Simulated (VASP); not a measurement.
**VSeS3: single point with PBE**

VSeS3:

```
V Se S
1.0
     4.55710    0.00000    0.00000
     0.00000    4.55710    0.00000
     0.00000    0.00000    4.55710
V Se S
1 1 3
Cartesian
  0.0000 0.0000 0.0000
  2.2785 2.2785 2.2785
  2.2785 0.0000 0.0000
  0.0000 2.2785 0.0000
  0.0000 0.0000 2.2785
```

The cell was generated, and may not be a known phase.

```yaml
Program: VASP 6.6.1
Task: single point
Functional: PBE
Potentials_or_basis: VASP PAW PBE potentials, release 64 (V_sv, Se, S)
Cutoff: 500 eV
k_mesh: 8 × 8 × 8
Occupations: gaussian, width 0.1 eV
Spin: no spin polarisation
Dipole_correction: no
Further_INCAR_settings: ALGO = Normal; EDIFF = 1e-06; NBANDS = 26
```

```yaml
Pressure: 0.0 GPa
Band_gap_on_the_k_mesh: zero (an odd number of electrons rules out a gap without spin polarisation)
```

Levels at points of the mesh, in eV from the Fermi level:
```tsv
k point	band 15	band 16	band 17	band 18	band 19	band 20	band 21	band 22
(0.00, 0.00, 0.00)	-1.23	-1.23	-1.23	-0.64	-0.64	-0.64	0.83	0.83
(0.50, 0.00, 0.00)	-1.91	-1.17	-0.66	-0.66	-0.59	-0.23	-0.23	0.88
(0.50, 0.50, 0.00)	-3.10	-3.01	-1.29	0.32	0.96	0.96	1.43	1.43
(0.50, 0.50, 0.50)	0.00	0.00	0.00	0.38	0.38	0.38	2.56	2.56
```

Wall time 2.6 min on 1 thread of Intel Xeon 8259CL (shared host), peak memory 0.22 GiB.

Caveat: an odd number of electrons without spin polarisation forces a metal; a magnetic or distorted state may lie lower; the run has no spin polarisation. With open d or f shells a metallic result of PBE can be an artefact of self-interaction; +U or a hybrid may open a gap.
